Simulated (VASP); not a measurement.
# Ti2O (P-3m1) in VASP: single point with PBEsol

Aim: the single point of Ti2O with PBEsol.

All numbers are computed with VASP 6.6.1; they aren't measurements. Logs are shortened: lines on timing, memory, paths and dates and some standing lists are left out, and cuts for length are marked.

## Step 1: The cell of the first run

It takes space group P-3m1 (No. 164, trigonal). The conventional cell has a = 2.953 Å, b = 2.953 Å, c = 4.724 Å, α = 90.00°, β = 90.00°, γ = 120.00°. Within 3.1 Å of Ti (site symmetry 3m) lie 3 O at 2.11 Å and 12 Ti at 2.82 to 3.01 Å. O (site symmetry -3m) has 6 Ti at 2.11 Å within 2.8 Å.

## Step 2: Single point, PBEsol

The input, INCAR:

```
SYSTEM = Ti2O
ALGO = Normal
EDIFF = 1E-7
ENCUT = 520
GGA = PS
ISIF = 2
ISMEAR = 0
LASPH = .True.
LCHARG = .True.
LELF = .True.
LREAL = .False.
LVHAR = .True.
LWAVE = .False.
NBANDS = 22
NELM = 100
PREC = Accurate
SIGMA = 0.15
```

The input, KPOINTS:

```
k-points
0
Gamma
  12 12 8
  0 0 0
```

The input, POSCAR:

```
Ti2O
1.0
    2.9529519773      0.0000000000      0.0000000000
   -1.4764759887      2.5573314285      0.0000000000
    0.0000000000      0.0000000000      4.7237336589
Ti O
2 1
Direct
    0.6666597028      0.3333391199      0.2626970353
    0.3333402486      0.6666628135      0.7373065787
    0.0000000486     -0.0000019334     -0.0000036141
```

Potentials or basis: VASP PAW PBE potentials, release 64 (Ti_sv, O).

Started as:

```sh
$ cat potpaw_PBE.64/Ti_sv/POTCAR potpaw_PBE.64/O/POTCAR > POTCAR
$ mpirun -np 1 vasp_std > vasp.out
```

OUTCAR:

```text
SYSTEM = Ti2O
   EDIFF = 1E-7
   ENCUT = 520
   GGA = PS
   ISIF = 2
   ISMEAR = 0
   LASPH = .True.
   LREAL = .False.
   NELM = 100
   PREC = Accurate

 ion  position               nearest neighbor table
   1  0.667  0.333  0.263-   3 2.11   3 2.11   3 2.11   2 2.82   2 2.82   2 2.82
   2  0.333  0.667  0.737-   3 2.11   3 2.11   3 2.11   1 2.82   1 2.82   1 2.82
   3  0.000  1.000  1.000-   2 2.11   2 2.11   1 2.11   1 2.11   2 2.11   1 2.11

  LATTYP: Found a hexagonal cell.
 ALAT       =     2.9529519773
 C/A-ratio  =     1.5996649100

  Lattice vectors:

 A1 = (   2.9529519773,   0.0000000000,   0.0000000000)
 A2 = (  -1.4764759887,   2.5573314285,   0.0000000000)
 A3 = (   0.0000000000,   0.0000000000,   4.7237336589)

Analysis of symmetry for initial positions (statically):
=====================================================================
 Subroutine PRICEL returns:
 Original cell was already a primitive cell.

 Routine SETGRP: Setting up the symmetry group for a
 hexagonal supercell.

 Subroutine GETGRP returns: Found  2 space group operations
 (whereof  2 operations were pure point group operations)
 out of a pool of 24 trial point group operations.

The static configuration has the point symmetry C_1h.

Analysis of symmetry for dynamics (positions and initial velocities):
=====================================================================
 Subroutine PRICEL returns:
 Original cell was already a primitive cell.

 Routine SETGRP: Setting up the symmetry group for a
 hexagonal supercell.

 Subroutine GETGRP returns: Found  2 space group operations
 (whereof  2 operations were pure point group operations)
 out of a pool of 24 trial point group operations.

The dynamic configuration has the point symmetry C_1h.

 Subroutine INISYM returns: Found  2 space group operations
 (whereof  2 operations are pure point group operations),
 and found     1 'primitive' translations

----------------------------------------------------------------------------------------

                                     Primitive cell

  volume of cell :      35.6721

  direct lattice vectors                    reciprocal lattice vectors
     2.952951977  0.000000000  0.000000000     0.338644180  0.195516308  0.000000000
    -1.476475989  2.557331428  0.000000000     0.000000000  0.391032617  0.000000000
     0.000000000  0.000000000  4.723733659     0.000000000  0.000000000  0.211696948

  length of vectors
     2.952951977  2.952951977  4.723733659     0.391032617  0.391032617  0.211696948

  position of ions in fractional coordinates (direct lattice)
     0.666659703  0.333339120  0.262697035
     0.333340249  0.666662813  0.737306579
     0.000000049  0.999998067  0.999996386

  ion indices of the primitive-cell ions
   primitive index   ion index
                 1           1
                 2           2
                 3           3

----------------------------------------------------------------------------------------

 KPOINTS: k-points

Automatic generation of k-mesh.
 Grid dimensions read from file:
 generate k-points for:   12   12    8

 Generating k-lattice:

  Cartesian coordinates                     Fractional coordinates (reciprocal lattice)
     0.028220348  0.016293026  0.000000000     0.083333333  0.000000000  0.000000000
     0.000000000  0.032586051  0.000000000     0.000000000  0.083333333  0.000000000
     0.000000000  0.000000000  0.026462119     0.000000000  0.000000000  0.125000000

  Length of vectors
     0.032586051  0.032586051  0.026462119

  Shift w.r.t. Gamma in fractional coordinates (k-lattice)
     0.000000000  0.000000000  0.000000000

 Subroutine IBZKPT returns following result:
 ===========================================

 Found    320 irreducible k-points:

 Following reciprocal coordinates:
            Coordinates               Weight
  0.000000  0.000000  0.000000      1.000000
  0.083333 -0.000000  0.000000      4.000000
 -0.083333  0.083333  0.000000      2.000000
  0.166667  0.000000  0.000000      4.000000
 -0.166667  0.166667  0.000000      2.000000
  0.250000  0.000000  0.000000      4.000000
[... 16 lines left out ...]
 -0.083333  0.416667  0.000000      4.000000
 -0.416667  0.333333  0.000000      4.000000
 [... further k-points ...]
   k-points           NKPTS =    320   k-points in BZ     NKDIM =    320   number of bands    NBANDS=     22
   number of dos      NEDOS =    301   number of ions     NIONS =      3
   total plane-waves  NPLWV =  20736
   dimension x,y,z NGX =    24 NGY =   24 NGZ =   36
   dimension x,y,z NGXF=    48 NGYF=   48 NGZF=   72
   ions per type =               2   1
   NGX,Y,Z   is equivalent  to a cutoff of  13.51, 13.51, 12.67 a.u.
   NGXF,Y,Z  is equivalent  to a cutoff of  27.02, 27.02, 25.34 a.u.
 SYSTEM =  Ti2O
   PREC   = accura    normal or accurate (medium, high low for compatibility)
   ISTART =      0    job   : 0-new  1-cont  2-samecut
   ICHARG =      2    charge: 1-file 2-atom 10-const
   ISPIN  =      1    spin polarized calculation?
   LNONCOLLINEAR =      F non collinear calculations
   LSORBIT =      F    spin-orbit coupling
   LASPH  =      T    aspherical Exc in radial PAW
   ENCUT  =  520.0 eV  38.22 Ry    6.18 a.u.   5.49  5.49  8.78*2*pi/ulx,y,z
   NELM   =    100;   NELMIN=  2; NELMDL= -5     # of ELM steps
   EDIFF  = 0.1E-06   stopping-criterion for ELM
   LREAL  =      F    real-space projection
   EDIFFG = 0.1E-05   stopping-criterion for IOM
   NSW    =      0    number of steps for IOM
   IBRION =     -1    ionic relax: 0-MD 1-quasi-New 2-CG
   NFREE  =      0    steps in history (QN), initial steepest desc. (CG)
   ISIF   =      2    stress and relaxation
   ISYM   =      2    0-nonsym 1-usesym 2-fastsym
   POTIM  = 0.5000    time-step for ionic-motion
   TEBEG  =    0.0;   TEEND  =   0.0 temperature during run
   PSTRESS=    0.0 pullay stress
   NELECT =      30.0000    total number of electrons
   NUPDOWN=      -1.0000    fix difference up-down
   EMIN   =  10.00;   EMAX   =-10.00  energy-range for DOS
   EFERMI =   0.00;   METHOD = LEGACY
   ISMEAR =     0;   SIGMA  =   0.15  broadening in eV -4-tet -1-fermi 0-gaus
   EFERMI_NEDOS =   21; number of points for ismear=-14 and -15
   IALGO  =     38    algorithm
   IMIX   =      4    mixing-type and parameters
     AMIX     =   0.40;   BMIX     =  1.00
     AMIX_MAG =   1.60;   BMIX_MAG =  1.00
  volume/ion in A,a.u.               =      11.89        80.24
  Fermi-wavevector in a.u.,A,eV,Ry     =   1.545275  2.920145 32.488990  2.387873
  Thomas-Fermi vector in A             =   2.650676
   LORBIT       =      0    0 simple, 1 ext, 2 COOP (PROOUT), +10 PAW based schemes
   GGA     = PS    functional components
   LHFCALC =     F    Hartree Fock is set to
   AEXX    =    0.0000 exact exchange contribution
   IVDW    =     0    specifies the selected vdW correction
   LEPSILON=     F    determine dielectric tensor
   LRPA    =     F    only Hartree local field effects (RPA)
 non-spin polarized calculation
 Gauss-broadening in eV      SIGMA  =   0.15
  energy-cutoff  :      520.00
  volume of cell :       35.67
 maximum number of plane-waves:       990
 NGX is ok and might be reduce to    24

 number of electron      29.9999997 magnetization

 Free energy of the ion-electron system (eV)
  ---------------------------------------------------
  ext. energy  EPLUGINS =         0.00000000
  ---------------------------------------------------
  free energy    TOTEN  =       -27.61566706 eV

  energy without entropy =      -27.60161550  energy(sigma->0) =      -27.60864128

 E-fermi :  10.0187     XC(G=0): -12.5793

 val. band max:       10.0182741816   @ k =   0.0833   0.0833   0.2500
 cond. band min:      10.0188339529   @ k =   0.3333  -0.0000   0.3750
 fundamental gap:      0.0005597713
 Fermi energy:        10.0187321372

 k-point     1 :       0.0000    0.0000    0.0000
  band No.  band energies     occupation
      1     -46.9404      2.00000
      2     -46.8020      2.00000
      3     -23.7297      2.00000
      4     -23.0378      2.00000
      5     -23.0378      2.00000
      6     -22.9482      2.00000
[... 14 lines left out ...]
     21      11.2124      0.00000
     22      14.1109      0.00000

 k-point     2 :       0.0833   -0.0000    0.0000
  band No.  band energies     occupation
      1     -46.9333      2.00000
      2     -46.7992      2.00000
      3     -23.7096      2.00000
      4     -23.0757      2.00000
      5     -23.0503      2.00000
      6     -22.9860      2.00000
[... 14 lines left out ...]
     21      11.5642      0.00000
     22      13.7067      0.00000

 k-point     3 :      -0.0833    0.0833    0.0000
  band No.  band energies     occupation
      1     -46.9333      2.00000
      2     -46.7992      2.00000
      3     -23.7096      2.00000
      4     -23.0757      2.00000
      5     -23.0502      2.00000
      6     -22.9860      2.00000
[... 14 lines left out ...]
     21      11.5642      0.00000
     22      13.7067      0.00000

 k-point     4 :       0.1667    0.0000    0.0000
  band No.  band energies     occupation
      1     -46.9135      2.00000
      2     -46.7916      2.00000
      3     -23.6524      2.00000
      4     -23.1783      2.00000
      5     -23.0840      2.00000
      6     -23.0823      2.00000
[... 14 lines left out ...]
     21      12.1330      0.00000
     22      13.2284      0.00000

 k-point     5 :      -0.1667    0.1667    0.0000
  band No.  band energies     occupation
      1     -46.9135      2.00000
      2     -46.7916      2.00000
      3     -23.6524      2.00000
      4     -23.1783      2.00000
      5     -23.0840      2.00000
      6     -23.0823      2.00000
[... 14 lines left out ...]
     21      12.1329      0.00000
     22      13.2283      0.00000

 k-point     6 :       0.2500    0.0000    0.0000
  band No.  band energies     occupation
      1     -46.8852      2.00000
      2     -46.7825      2.00000
      3     -23.5687      2.00000
      4     -23.3203      2.00000
      5     -23.2060      2.00000
      6     -23.1231      2.00000
[... 14 lines left out ...]
     21      12.7579      0.00000
     22      13.1512      0.00000

 k-point     7 :      -0.2500    0.2500    0.0000
  band No.  band energies     occupation
      1     -46.8852      2.00000
      2     -46.7825      2.00000
      3     -23.5687      2.00000
      4     -23.3203      2.00000
      5     -23.2060      2.00000
      6     -23.1231      2.00000
[... 324 lines left out ...]
      6     -23.1405      2.00000
[... 14 lines left out ...]
     21      12.9207      0.00000
     22      13.4874      0.00000

 k-point    21 :      -0.3333    0.2500    0.0000
  band No.  band energies     occupation
      1     -46.8662      2.00000
      2     -46.7777      2.00000
      3     -23.5132      2.00000
      4     -23.3897      2.00000
      5     -23.2878      2.00000
      6     -23.1405      2.00000
[... 14 lines left out ...]
     21      12.9207      0.00000
     22      13.4874      0.00000

 k-point    22 :       0.3333    0.0833    0.0000
  band No.  band energies     occupation
      1     -46.8378      2.00000
      2     -46.7735      2.00000
      3     -23.5344      2.00000
      4     -23.4041      2.00000
      5     -23.3592      2.00000
      6     -23.1881      2.00000
[... 14 lines left out ...]
     21      13.0831      0.00000
     22      13.4863      0.00000

 k-point    23 :      -0.0833    0.4167    0.0000
  band No.  band energies     occupation
      1     -46.8378      2.00000
      2     -46.7736      2.00000
      3     -23.5344      2.00000
      4     -23.4041      2.00000
      5     -23.3592      2.00000
      6     -23.1881      2.00000
[... 14 lines left out ...]
     21      13.0830      0.00000
     22      13.4864      0.00000

 k-point    24 :      -0.4167    0.3333    0.0000
  band No.  band energies     occupation
      1     -46.8378      2.00000
      2     -46.7736      2.00000
      3     -23.5344      2.00000
      4     -23.4041      2.00000
      5     -23.3592      2.00000
      6     -23.1881      2.00000
[... 14 lines left out ...]
     21      13.0830      0.00000
     22      13.4864      0.00000

 [... further k-points ...]

------------------------ aborting loop because EDIFF is reached ----------------------------------------

  FORCE on cell =-STRESS in cart. coord.  units (eV):
  Direction    XX          YY          ZZ          XY          YZ          ZX
  --------------------------------------------------------------------------------------
  -------------------------------------------------------------------------------------
  Total        0.0825689      0.0825152      0.0861570     -0.0000465     -0.0000683      0.0001182
  in kB        3.7085001      3.7060889      3.8696575     -0.0020882     -0.0030660      0.0053108
  external PRESSURE =       3.7614155 kB  Pullay stress =       0.0000000 kB

 VOLUME and BASIS-vectors are now :
 -----------------------------------------------------------------------------
  energy-cutoff  :      520.00
  volume of cell :       35.67
      direct lattice vectors                 reciprocal lattice vectors
     2.952951977  0.000000000  0.000000000     0.338644180  0.195516308  0.000000000
    -1.476475989  2.557331428  0.000000000     0.000000000  0.391032617  0.000000000
     0.000000000  0.000000000  4.723733659     0.000000000  0.000000000  0.211696948

 POSITION                                       TOTAL-FORCE (eV/Angst)
 -----------------------------------------------------------------------------------
      1.47645      0.85246      1.24091         0.000147     -0.000085      0.047277
      0.00003      1.70488      3.48284        -0.000081      0.000047     -0.047621
     -1.47647      2.55733      4.72372        -0.000066      0.000038      0.000343
 -----------------------------------------------------------------------------------
    total drift:                               -0.000974     -0.001684     -0.000057

  FREE ENERGIE OF THE ION-ELECTRON SYSTEM (eV)
  ---------------------------------------------------
  free  energy   TOTEN  =       -27.6156670554 eV

  energy  without entropy=      -27.6016154968  energy(sigma->0) =      -27.60864128
```

Run time: 96 s. Hardware: 1 thread of Intel Xeon 6975P-C (Granite Rapids), shared host; peak memory 0.32 GiB.

What came out:

| Quantity | Value |
| --- | --- |
| Free energy | -27.6157 eV |
| Pressure | 0.4 GPa |
| Largest force | 0.048 eV/Å |
| Band gap on the k mesh | zero (bands 15 and 16 overlap by 0.76 eV) |

Forces on the atoms (eV/Å):
```
Ti   0.000  0.000  0.047
Ti   0.000  0.000 -0.048
O    0.000  0.000  0.000
```

Caveat: the PAW data sets were made with another functional, which shifts forces and pressure a little.
